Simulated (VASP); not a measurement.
Crystal: SrCl2.

```xyz
3
Lattice="0.0000 3.4855 3.4855 3.4855 0.0000 3.4855 3.4855 3.4855 0.0000" Properties=species:S:1:pos:R:3 pbc="T T T"
Sr    0.0000    0.0000    0.0000
Cl    1.7428    1.7428    1.7428
Cl    5.2283    5.2283    5.2283
```

Base run:

```yaml
Program: VASP 6.6.1
Functional: PBE
Potentials_or_basis: VASP PAW PBE potentials, release 64 (Sr_sv, Cl)
Cutoff: 500 eV
k_mesh: 4 × 4 × 4, shifted
Occupations: gaussian, width 0.1 eV
Spin: no spin polarisation
```

Its results: band gap on the k mesh 5.82 eV; pressure 1.2 GPa.

Question: The run is repeated on the same cell with these changes: k mesh from 4 × 4 × 4, shifted to 2 × 5 × 2, through Γ; occupations from gaussian, width 0.1 eV to gaussian, width 0.01 eV. What comes out?

Answer: Band gap on the k mesh 5.34 eV (least direct gap 5.50 eV); pressure 1.2 GPa.

Caveats: some runs use coarse meshes; a shifted mesh leaves out Γ, where band edges can lie (at least some runs).

A k mesh can miss the band edges.

Cost: of two timed runs behind this (PBE single point; inputs of 3 atoms), the shorter took 32 s of wall time and the longer 4.3 min, on one MPI rank of Intel Xeon 8259CL. Launch command: `mpirun -np 1 vasp_std > vasp.out`. The hosts were shared with other jobs, which can slow a run.
